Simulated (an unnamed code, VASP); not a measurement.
**Se in VASP and in the unnamed code**

The input INCAR:

```
ALGO = Normal
EDIFF = 1E-6
EDIFFG = -0.01
ENCUT = 600
GGA = PE
IBRION = 2
ISIF = 3
ISMEAR = 0
LASPH = True
LCHARG = False
LREAL = False
LWAVE = False
NELM = 100
NSW = 100
PREC = Accurate
SIGMA = 0.1
```

KPOINTS

```
k-points
0
Gamma
  9 9 20
```

File POSCAR:

```
Se
1.0
    6.7246237057      0.0000000000      0.0000000000
   -3.3623118529      5.8236949600      0.0000000000
    0.0000000000      0.0000000000      2.3862033437
Se
3
Direct
    0.0000000000      0.0000000000      0.0000000000
    0.3333333333      0.6666666667      0.5000000000
    0.6666666667      0.3333333333      0.5000000000
```

Input for the unnamed code:

```yaml
crystal:
  lattice:
    - [6.7246237057, 0.0, 0.0]
    - [-3.3623118529, 5.82369496, 0.0]
    - [0.0, 0.0, 2.3862033437]
  atoms:
    - { symbol: Se, position: [0.0, 0.0, 0.0] }
    - { symbol: Se, position: [0.3333333333, 0.6666666667, 0.5] }
    - { symbol: Se, position: [0.6666666667, 0.3333333333, 0.5] }
basis:
  ecutwfc: 420
kpoints:
  mp_grid: { grid: [9, 9, 20] }
hamiltonian:
  xc: pbe
scf:
  occupations: { method: gaussian, width: 0.1 }
output:
  forces: true
  stress: true
  eigenvalues: true
relax:
  adjacent_minimum: "off"
  f_tol: 0.01
  max_steps: 80
  cell: { stress_tol: 0.05 }
```

Alike in both runs: task relaxation of cell and atoms; functional PBE; k mesh 9 × 9 × 20; occupations gaussian, width 0.1 eV; no spin polarisation.

```csv
,VASP,unnamed code
version,VASP 6.6.1,unnamed code
potentials or method,"VASP PAW PBE potentials, release 64 (Se), cutoff 600 eV","scalar-relativistic, plane waves, PAW"
valence electrons in the cell,18,48
```

|  | VASP | unnamed code | unnamed code less VASP |
| --- | --- | --- | --- |
| gap on the k mesh at the Fermi level, each at its own relaxed structure (eV) | none | none | - |
| relaxed volume (Å³/atom) | 37.02 | 36.66 | -0.356 |
| relaxed length of the cell vector where the two differ most in proportion (Å) | 7.366 | 7.332 | -0.0342 |

A gap of «none» marks a metal or a gap that the smearing closes. VASP's potentials hold 18 valence electrons a cell and the unnamed code's 48, so a difference there can come from the potentials and not from the codes.

Noted on VASP's run: the volume moved by over 15 %.
